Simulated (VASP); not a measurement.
A run of VASP 6.6.1:

File INCAR:

```
  PREC = Accurate
  ENCUT = 520
  EDIFF = 1E-6
  ISMEAR = 0
  SIGMA = 0.15
  LREAL = F
  LASPH = T
  NELM = 60
  ALGO = Normal
  ISIF = 2
  LWAVE = F
  LCHARG = F
  GGA = PS
  NBANDS = 16
```

The input KPOINTS:

```
regular mesh
0
Gamma
  14 14 14
```

POSCAR

```
HgTe
1.0
    0.0000000000      3.2235000000      3.2235000000
    3.2235000000      0.0000000000      3.2235000000
    3.2235000000      3.2235000000      0.0000000000
Hg Te
1 1
Direct
   -0.0089553322     -0.0089553322     -0.0089553322
    0.7500000000      0.7500000000      0.7500000000
```

Potentials or basis: VASP PAW PBE potentials, release 64 (Hg, Te).

Command:

```sh
$ cat potpaw_PBE.64/Hg/POTCAR potpaw_PBE.64/Te/POTCAR > POTCAR
$ mpirun -np 1 vasp_std > vasp.out
```

Hardware: 1 thread of AMD EPYC 9R45 96-Core Processor (Zen 5) (shared host).

**Question.** How long does it take, and how much memory?

**Answer.** It took 2.6 min on 1 thread of AMD EPYC 9R45 96-Core Processor (Zen 5), on a shared host, peak memory 0.42 GiB. Counts: scf iterations 13, k points 288.
